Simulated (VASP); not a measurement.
The system is NbB2.

```
CELL_PARAMETERS angstrom
3.08600 0.00000 0.00000
-1.54300 2.67255 0.00000
0.00000 0.00000 3.30600
ATOMIC_POSITIONS crystal
Nb 0.00000 0.00000 0.00000
B 0.33333 0.66667 0.50000
B 0.66667 0.33333 0.50000
```

- Program: VASP 6.6.1
- Task: relaxation of cell and atoms
- Functional: LDA
- Potentials or basis: VASP PAW LDA potentials, release 64 (Nb_sv, B)
- Cutoff: 500 eV
- k mesh: 9 × 9 × 8
- Occupations: fermi-dirac, width 0.1 eV
- Spin: no spin polarisation

At the start: pressure -4.9 GPa; volume 9.09 Å³/atom.

Where does the relaxation end?

Over 5 steps the energy falls by 2.4 meV/atom and the volume is 8.94 Å³/atom (-1.6 %); space group P6/mmm (No. 191, to 0.1 Å) before and after.

Step by step:
```
step  energy change (eV)  largest force (eV/Å)  pressure (GPa)  volume (Å³)
   1              0.0000                0.0000           -4.91        27.27
   2              0.0088                0.0000            8.00        26.18
   3             -0.0069                0.0000           -0.01        26.83
   4             -0.0069                0.0000            0.09        26.82
   5             -0.0071                0.0000            0.07        26.82
```

Final structure:
```
Nb B
1.0
     3.07223    0.00000    0.00000
    -1.53612    2.66063    0.00000
     0.00000    0.00000    3.28086
Nb B
1 2
Direct
  0.00000 0.00000 0.00000
  0.33333 0.66667 0.50000
  0.66667 0.33333 0.50000
```

Caveat: the highest band is partly filled, so the run has too few bands; an odd number of electrons without spin polarisation forces a metal; a magnetic or distorted state may lie lower.

The LDA cell relaxation behind this (3 atoms in its input) needed 61 s of wall time on one MPI rank of Intel Xeon 8481C. Launch command: `mpirun -np 1 vasp_std > vasp.out`. The host was shared, so the time is rough.
